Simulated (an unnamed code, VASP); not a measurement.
K2Br: VASP beside the unnamed code

The input INCAR:

```
SYSTEM = K2Br
PREC = Accurate
ENCUT = 600
EDIFF = 1E-6
ISMEAR = 0
SIGMA = 0.1
LREAL = .FALSE.
LASPH = .TRUE.
NELM = 80
ALGO = Normal
ISIF = 3
LWAVE = .FALSE.
LCHARG = .FALSE.
GGA = PS
IBRION = 2
NSW = 80
EDIFFG = -0.01
```

KPOINTS

```
Automatic mesh
0
G
  10 10 10
  0 0 0
```

Contents of POSCAR:

```
K2Br
1.0
    0.0000000000      3.8048468014      3.8048468014
    3.8048468014      0.0000000000      3.8048468014
    3.8048468014      3.8048468014      0.0000000000
K Br
2 1
Direct
    0.2500000000      0.2500000000      0.2500000000
    0.7500000000      0.7500000000      0.7500000000
    0.0000000000      0.0000000000      0.0000000000
```

Input for the unnamed code:

```yaml
crystal:
  lattice:
    - [0.0, 3.8048468014, 3.8048468014]
    - [3.8048468014, 0.0, 3.8048468014]
    - [3.8048468014, 3.8048468014, 0.0]
  atoms:
    - { symbol: K, position: [0.25, 0.25, 0.25] }
    - { symbol: K, position: [0.75, 0.75, 0.75] }
    - { symbol: Br, position: [0.0, 0.0, 0.0] }
basis:
  ecutwfc: 420
kpoints:
  mp_grid: { grid: [10, 10, 10] }
hamiltonian:
  xc: pbesol
scf:
  occupations: { method: gaussian, width: 0.1 }
output:
  forces: true
  stress: true
  eigenvalues: true
relax:
  adjacent_minimum: "off"
  f_tol: 0.01
  max_steps: 60
  cell: { stress_tol: 0.1 }
```

Alike in both runs: task relaxation of cell and atoms; functional PBEsol; k mesh 10 × 10 × 10; occupations gaussian, width 0.1 eV; no spin polarisation.

|  | VASP | unnamed code |
| --- | --- | --- |
| version | VASP 6.6.1 | unnamed code |
| potentials or method | VASP PAW PBE potentials, release 64 (K_sv, Br) | scalar-relativistic, plane waves, PAW |
| plane-wave cutoff (eV) | 600 | 420 |
| valence electrons in the cell | 25 | 25 |

```csv
,VASP,unnamed code,unnamed code less VASP
"gap on the k mesh at the Fermi level, each at its own relaxed structure (eV)",none,none,-
relaxed volume (Å³/atom),45.33,45.11,-0.215
relaxed length of the cell vector where the two differ most in proportion (Å),5.772,5.763,-0.0091
```

VASP's potentials were made for PBE, not for PBEsol. A gap of «none» marks a metal or a gap that the smearing closes.

Noted on VASP's run: the volume moved by over 15 %.

Wall times: PBEsol cell relaxation in the unnamed code, 9.2 s on one thread (processor not recorded). The times give a sense of scale, and aren't a controlled comparison. Some hosts were shared with other jobs. The unnamed code was a development build.
